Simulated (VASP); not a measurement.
# GdO (F-43m) in VASP: single point with PBEsol

Aim: the single point of GdO with PBEsol.

Everything below comes from runs of VASP 6.6.1. Logs are shortened: lines on timing, memory, paths and dates and some standing lists are left out, and cuts for length are marked.

**1. The cell of the first run**

The structure is cubic, space group F-43m (No. 216). The conventional cell has a = 5.400 Å, b = 5.400 Å, c = 5.400 Å, α = 90.00°, β = 90.00°, γ = 90.00°. Within 3.1 Å of Gd (site symmetry -43m) lie 4 O at 2.34 Å. Within 3.1 Å of O (site symmetry -43m) lie 4 Gd at 2.34 Å.

**2. Single point, PBEsol, collinear spin**

Input file INCAR:

```
ALGO     = Normal         # electronic algorithm
EDIFF    = 1E-6           # SCF threshold, eV
ENCUT    = 600            # plane-wave cutoff, eV
GGA      = PS             # functional
GGA_COMPAT= F            
ISIF     = 2              # what is computed and relaxed
ISMEAR   = 0              # smearing method
ISPIN    = 2              # spin polarisation
LASPH    = T              # aspherical terms in the spheres
LCHARG   = F              # write CHGCAR
LMAXMIX  = 6              # l up to which the mixer works
LORBIT   = 11             # projections on sites
LREAL    = F              # projectors in reciprocal space
LWAVE    = F              # write WAVECAR
MAGMOM   = 6.53 -0.05     # initial moments
NBANDS   = 23             # bands
NELM     = 200            # most SCF steps
PREC     = Accurate       # precision mode
SIGMA    = 0.05           # smearing width, eV
```

Input file KPOINTS:

```
k-points
0
Gamma
  6 6 6
```

Input file POSCAR:

```
GdO
1.0
    0.0000000000      2.7000000000      2.7000000000
    2.7000000000      0.0000000000      2.7000000000
    2.7000000000      2.7000000000      0.0000000000
Gd O
1 1
Direct
    0.0000000000      0.0000000000      0.0000000000
    0.2500000000      0.2500000000      0.2500000000
```

Potentials or basis: VASP PAW PBE potentials, release 64 (Gd, O).

Started as:

```
cat potpaw_PBE.64/Gd/POTCAR potpaw_PBE.64/O/POTCAR > POTCAR
mpirun -np 1 vasp_std > vasp.out
```

OUTCAR:

```text
EDIFF = 1E-6
   ENCUT = 600
   GGA = PS
   ISIF = 2
   ISMEAR = 0
   ISPIN = 2
   LASPH = T
   LORBIT = 11
   LREAL = F
   NELM = 200
   PREC = Accurate

 ion  position               nearest neighbor table
   1  0.000  0.000  0.000-   2 2.34   2 2.34   2 2.34   2 2.34
   2  0.250  0.250  0.250-   1 2.34   1 2.34   1 2.34   1 2.34

  LATTYP: Found a face centered cubic cell.
 ALAT       =     5.4000000000

  Lattice vectors:

 A1 = (   0.0000000000,   2.7000000000,   2.7000000000)
 A2 = (   2.7000000000,   0.0000000000,   2.7000000000)
 A3 = (   2.7000000000,   2.7000000000,   0.0000000000)

Analysis of symmetry for initial positions (statically):
=====================================================================
 Subroutine PRICEL returns:
 Original cell was already a primitive cell.

 Routine SETGRP: Setting up the symmetry group for a
 face centered cubic supercell.

 Subroutine GETGRP returns: Found 24 space group operations
 (whereof 24 operations were pure point group operations)
 out of a pool of 48 trial point group operations.

The static configuration has the point symmetry T_d .

Analysis of symmetry for dynamics (positions and initial velocities):
=====================================================================
 Subroutine PRICEL returns:
 Original cell was already a primitive cell.

 Routine SETGRP: Setting up the symmetry group for a
 face centered cubic supercell.

 Subroutine GETGRP returns: Found 24 space group operations
 (whereof 24 operations were pure point group operations)
 out of a pool of 48 trial point group operations.

The dynamic configuration has the point symmetry T_d .

Analysis of structural, dynamic, and magnetic symmetry:
=====================================================================
 Subroutine PRICEL returns:
 Original cell was already a primitive cell.

 Routine SETGRP: Setting up the symmetry group for a
 face centered cubic supercell.

 Subroutine GETGRP returns: Found 24 space group operations
 (whereof 24 operations were pure point group operations)
 out of a pool of 48 trial point group operations.

The overall configuration has the point symmetry T_d .

 Subroutine INISYM returns: Found 24 space group operations
 (whereof 24 operations are pure point group operations),
 and found     1 'primitive' translations

----------------------------------------------------------------------------------------

                                     Primitive cell

  volume of cell :      39.3660

  direct lattice vectors                    reciprocal lattice vectors
     0.000000000  2.700000000  2.700000000    -0.185185185  0.185185185  0.185185185
     2.700000000  0.000000000  2.700000000     0.185185185 -0.185185185  0.185185185
     2.700000000  2.700000000  0.000000000     0.185185185  0.185185185 -0.185185185

  length of vectors
     3.818376618  3.818376618  3.818376618     0.320750150  0.320750150  0.320750150

  position of ions in fractional coordinates (direct lattice)
     0.000000000  0.000000000  0.000000000
     0.250000000  0.250000000  0.250000000

  ion indices of the primitive-cell ions
   primitive index   ion index
                 1           1
                 2           2

----------------------------------------------------------------------------------------

 KPOINTS: k-points

Automatic generation of k-mesh.
 Grid dimensions read from file:
 generate k-points for:    6    6    6

 Generating k-lattice:

  Cartesian coordinates                     Fractional coordinates (reciprocal lattice)
    -0.030864198  0.030864198  0.030864198     0.166666667  0.000000000  0.000000000
     0.030864198 -0.030864198  0.030864198     0.000000000  0.166666667  0.000000000
     0.030864198  0.030864198 -0.030864198     0.000000000  0.000000000  0.166666667

  Length of vectors
     0.053458358  0.053458358  0.053458358

  Shift w.r.t. Gamma in fractional coordinates (k-lattice)
     0.000000000  0.000000000  0.000000000

 Subroutine IBZKPT returns following result:
 ===========================================

 Found     16 irreducible k-points:

 Following reciprocal coordinates:
            Coordinates               Weight
  0.000000  0.000000  0.000000      1.000000
  0.166667  0.000000  0.000000      8.000000
  0.333333  0.000000  0.000000      8.000000
  0.500000  0.000000  0.000000      4.000000
  0.166667  0.166667  0.000000      6.000000
  0.333333  0.166667  0.000000     24.000000
[... 8 lines left out ...]
 -0.333333  0.333333  0.166667     24.000000
 -0.333333  0.500000  0.166667     12.000000
   k-points           NKPTS =     16   k-points in BZ     NKDIM =     16   number of bands    NBANDS=     23
   number of dos      NEDOS =    301   number of ions     NIONS =      2
   total plane-waves  NPLWV =  32768
   dimension x,y,z NGX =    32 NGY =   32 NGZ =   32
   dimension x,y,z NGXF=    64 NGYF=   64 NGZF=   64
   ions per type =               1   1
   NGX,Y,Z   is equivalent  to a cutoff of  13.93, 13.93, 13.93 a.u.
   NGXF,Y,Z  is equivalent  to a cutoff of  27.86, 27.86, 27.86 a.u.
 SYSTEM =  unknown system
   PREC   = accura    normal or accurate (medium, high low for compatibility)
   ISTART =      0    job   : 0-new  1-cont  2-samecut
   ICHARG =      2    charge: 1-file 2-atom 10-const
   ISPIN  =      2    spin polarized calculation?
   LNONCOLLINEAR =      F non collinear calculations
   LSORBIT =      F    spin-orbit coupling
   LASPH  =      T    aspherical Exc in radial PAW
   ENCUT  =  600.0 eV  44.10 Ry    6.64 a.u.   7.63  7.63  7.63*2*pi/ulx,y,z
   NELM   =    200;   NELMIN=  2; NELMDL= -5     # of ELM steps
   EDIFF  = 0.1E-05   stopping-criterion for ELM
   LREAL  =      F    real-space projection
   EDIFFG = 0.1E-04   stopping-criterion for IOM
   NSW    =      0    number of steps for IOM
   IBRION =     -1    ionic relax: 0-MD 1-quasi-New 2-CG
   NFREE  =      0    steps in history (QN), initial steepest desc. (CG)
   ISIF   =      2    stress and relaxation
   ISYM   =      2    0-nonsym 1-usesym 2-fastsym
   POTIM  = 0.5000    time-step for ionic-motion
   TEBEG  =    0.0;   TEEND  =   0.0 temperature during run
   PSTRESS=    0.0 pullay stress
   NELECT =      24.0000    total number of electrons
   NUPDOWN=      -1.0000    fix difference up-down
   EMIN   =  10.00;   EMAX   =-10.00  energy-range for DOS
   EFERMI =   0.00;   METHOD = LEGACY
   ISMEAR =     0;   SIGMA  =   0.05  broadening in eV -4-tet -1-fermi 0-gaus
   EFERMI_NEDOS =   21; number of points for ismear=-14 and -15
   IALGO  =     38    algorithm
   IMIX   =      4    mixing-type and parameters
     AMIX     =   0.40;   BMIX     =  1.00
     AMIX_MAG =   1.60;   BMIX_MAG =  1.00
  volume/ion in A,a.u.               =      19.68       132.83
  Fermi-wavevector in a.u.,A,eV,Ry     =   1.388156  2.623234 26.218100  1.926976
  Thomas-Fermi vector in A             =   2.512309
   LORBIT       =     11    0 simple, 1 ext, 2 COOP (PROOUT), +10 PAW based schemes
   GGA     = PS    functional components
   LHFCALC =     F    Hartree Fock is set to
   AEXX    =    0.0000 exact exchange contribution
   IVDW    =     0    specifies the selected vdW correction
   LEPSILON=     F    determine dielectric tensor
   LRPA    =     F    only Hartree local field effects (RPA)
 spin polarized calculation
 Gauss-broadening in eV      SIGMA  =   0.05
  energy-cutoff  :      600.00
  volume of cell :       39.37
 maximum number of plane-waves:      1363
 NGX is ok and might be reduce to    32

 number of electron      24.0000004 magnetization       7.4576631

 Free energy of the ion-electron system (eV)
  ---------------------------------------------------
  ext. energy  EPLUGINS =         0.00000000
  ---------------------------------------------------
  free energy    TOTEN  =       -22.68309281 eV

  energy without entropy =      -22.68149873  energy(sigma->0) =      -22.68229577

 E-fermi :   4.0015     XC(G=0): -10.2997

 val. band max:        3.9399507837   @ k =   0.5000   0.1667   0.0000
 cond. band min:       4.0464279599   @ k =   0.3333   0.0000   0.0000
 fundamental gap:      0.1064771762
 Fermi energy:         4.0014809306

 spin component 1

 k-point     1 :       0.0000    0.0000    0.0000
  band No.  band energies     occupation
      1     -41.4709      1.00000
      2     -18.7604      1.00000
      3     -18.7604      1.00000
      4     -18.7604      1.00000
      5     -15.4328      1.00000
      6      -1.9893      1.00000
[... 15 lines left out ...]
     22      15.1660      0.00000
     23      15.3884      0.00000

 k-point     2 :       0.1667    0.0000    0.0000
  band No.  band energies     occupation
      1     -41.4613      1.00000
      2     -19.0373      1.00000
      3     -18.7804      1.00000
      4     -18.7804      1.00000
      5     -15.1816      1.00000
      6      -2.0998      1.00000
[... 15 lines left out ...]
     22      12.9921      0.00000
     23      15.9488      0.00000

 k-point     3 :       0.3333    0.0000    0.0000
  band No.  band energies     occupation
      1     -41.4419      1.00000
      2     -19.4930      1.00000
      3     -18.8201      1.00000
      4     -18.8201      1.00000
      5     -14.7983      1.00000
      6      -1.9297      1.00000
[... 15 lines left out ...]
     22      11.2439      0.00000
     23      17.0996      0.00000
[... 287 lines left out ...]
 k-point    15 :      -0.3333    0.3333    0.1667
  band No.  band energies     occupation
      1     -41.4226      1.00000
      2     -19.6611      1.00000
      3     -19.0720      1.00000
      4     -18.9196      1.00000
      5     -14.4212      1.00000
      6      -1.9159      1.00000
[... 15 lines left out ...]
     22      12.0428      0.00000
     23      14.5725      0.00000

 k-point    16 :      -0.3333    0.5000    0.1667
  band No.  band energies     occupation
      1     -41.4193      1.00000
      2     -19.7063      1.00000
      3     -19.0533      1.00000
      4     -18.9679      1.00000
      5     -14.3699      1.00000
      6      -2.1595      1.00000
[... 15 lines left out ...]
     22      11.9268      0.00000
     23      13.6616      0.00000
 Fermi energy:         4.0014809306

 spin component 2

 k-point     1 :       0.0000    0.0000    0.0000
  band No.  band energies     occupation
      1     -38.3433      1.00000
      2     -16.4478      1.00000
      3     -16.4478      1.00000
      4     -16.4478      1.00000
      5     -15.4085      1.00000
      6      -1.6592      1.00000
[... 15 lines left out ...]
     22      16.2390      0.00000
     23      16.2497      0.00000

 k-point     2 :       0.1667    0.0000    0.0000
  band No.  band energies     occupation
      1     -38.3304      1.00000
      2     -17.0501      1.00000
      3     -16.4734      1.00000
      4     -16.4734      1.00000
      5     -14.8543      1.00000
      6      -1.7264      1.00000
[... 15 lines left out ...]
     22      13.9743      0.00000
     23      16.8521      0.00000

 k-point     3 :       0.3333    0.0000    0.0000
  band No.  band energies     occupation
      1     -38.3044      1.00000
      2     -17.7327      1.00000
      3     -16.5240      1.00000
      4     -16.5240      1.00000
      5     -14.2903      1.00000
      6      -1.5096      1.00000
[... 15 lines left out ...]
     22      12.4174      0.00000
     23      18.2215      0.00000
[... 287 lines left out ...]
 k-point    15 :      -0.3333    0.3333    0.1667
  band No.  band energies     occupation
      1     -38.2785      1.00000
      2     -18.0326      1.00000
      3     -16.8385      1.00000
      4     -16.6520      1.00000
      5     -13.7501      1.00000
      6      -1.4351      1.00000
[... 15 lines left out ...]
     22      13.2191      0.00000
     23      15.9293      0.00000

 k-point    16 :      -0.3333    0.5000    0.1667
  band No.  band energies     occupation
      1     -38.2742      1.00000
      2     -18.0916      1.00000
      3     -16.8145      1.00000
      4     -16.7143      1.00000
      5     -13.6856      1.00000
      6      -1.7835      1.00000
[... 15 lines left out ...]
     22      13.1767      0.00000
     23      14.7445      0.00000

------------------------ aborting loop because EDIFF is reached ----------------------------------------

  FORCE on cell =-STRESS in cart. coord.  units (eV):
  Direction    XX          YY          ZZ          XY          YZ          ZX
  --------------------------------------------------------------------------------------
  -------------------------------------------------------------------------------------
  Total       -1.1313814     -1.1313814     -1.1313814      0.0000000     -0.0000000      0.0000000
  in kB      -46.0466790    -46.0466790    -46.0466790      0.0000000     -0.0000000      0.0000000
  external PRESSURE =     -46.0466790 kB  Pullay stress =       0.0000000 kB

 VOLUME and BASIS-vectors are now :
 -----------------------------------------------------------------------------
  energy-cutoff  :      600.00
  volume of cell :       39.37
      direct lattice vectors                 reciprocal lattice vectors
     0.000000000  2.700000000  2.700000000    -0.185185185  0.185185185  0.185185185
     2.700000000  0.000000000  2.700000000     0.185185185 -0.185185185  0.185185185
     2.700000000  2.700000000  0.000000000     0.185185185  0.185185185 -0.185185185

 POSITION                                       TOTAL-FORCE (eV/Angst)
 -----------------------------------------------------------------------------------
      0.00000      0.00000      0.00000        -0.000000     -0.000000     -0.000000
      1.35000      1.35000      1.35000         0.000000      0.000000      0.000000
 -----------------------------------------------------------------------------------
    total drift:                               -0.000000     -0.000000     -0.000000

  FREE ENERGIE OF THE ION-ELECTRON SYSTEM (eV)
  ---------------------------------------------------
  free  energy   TOTEN  =       -22.6830928105 eV

  energy  without entropy=      -22.6814987323  energy(sigma->0) =      -22.68229577

 total charge

# of ion       s       p       d       f       tot
--------------------------------------------------
    1        2.030   5.615   0.475   7.084  15.204
    2        1.560   3.408   0.000   0.000   4.968
--------------------------------------------------
tot          3.590   9.022   0.475   7.084  20.172

 magnetization (x)

# of ion       s       p       d       f       tot
--------------------------------------------------
    1       -0.000  -0.049   0.176   6.723   6.849
    2        0.000  -0.035   0.000   0.000  -0.035
--------------------------------------------------
tot         -0.000  -0.084   0.176   6.723   6.814
```

It took 74 s on 1 thread of Intel Xeon 8481C, shared host; peak memory 0.22 GiB.

Results:

```yaml
Free_energy: -22.6831 eV
Pressure: -4.6 GPa
Net_moment: 7.46 μB per cell
Site_moments: Gd +6.85; O -0.04 μB
Valence_electrons_inside_the_program's_atomic_spheres: Gd 15.20; O 4.97
```

Caveat: the cell stands under tension; the PAW data sets were made with another functional, which shifts forces and pressure a little; spin-orbit coupling is left out, which moves the levels of the heavy elements; a cell with one magnetic atom can't hold antiferromagnetic order, which such compounds often take; semilocal functionals describe open f shells poorly, which spoils levels, moments and volumes. With open d or f shells a metallic result of PBEsol can be an artefact of self-interaction; +U or a hybrid may open a gap.
